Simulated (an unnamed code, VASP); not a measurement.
## WSe2: VASP beside the unnamed code

```xyz
3
Lattice="3.1258 0.0000 0.0000 -1.5629 2.7070 0.0000 0.0000 0.0000 25.1903" Properties=species:S:1:pos:R:3 pbc="T T T"
Se    1.5629    0.9023   14.5731
Se    1.5629    0.9023   18.0512
W    -1.5629    2.7070   16.3278
```

Alike in both runs: task single point; functional PBEsol; dispersion D3(BJ); k mesh 12 × 12 × 1; occupations gaussian, width 0.04 eV; no spin polarisation.

|  | VASP | unnamed code |
| --- | --- | --- |
| version | VASP 6.6.1 | unnamed code |
| potentials or method | VASP PAW PBE potentials, release 64 (Se, W_sv), cutoff 400 eV | scalar-relativistic, plane waves, PAW |
| valence electrons in the cell | 26 | 46 |

The unnamed code gave:

- gap on the k mesh at the Fermi level (eV): 1.39
- least direct gap on the mesh (eV): 2.05
- rms of the force components (eV/Å): 0.223

**Question.** Which values does VASP return?

**Answer.** gap on the k mesh at the Fermi level (eV): 1.39; least direct gap on the mesh (eV): 2.05; rms of the force components (eV/Å): 0.211.

VASP's potentials were made for PBE, not for PBEsol, and the unnamed code warns of the same on its side. VASP's potentials hold 26 valence electrons a cell and the unnamed code's 46, so a difference there can come from the potentials and not from the codes.

Neither program's run includes spin-orbit coupling.

Cost of the runs:

|  | VASP | unnamed code |
| --- | --- | --- |
| wall time | not given | 8.2 s |
| run on | 1 core | 2 threads |
| processor | Intel Xeon 8259CL | AMD EPYC 7R43 (Zen 3) |
| launch command | `mpirun -np 1 vasp_std > vasp.out` | `dft run input.yaml --threads 2 --pin off --max-ram 5120MiB --backend cpu --events-out ev --progress --plain --runs-dir out` |

Each time is that of a single run on a host shared with other jobs, which can slow it. A run may also have computed things that aren't shown. The unnamed code was a development build. These times show the scale of the cost.
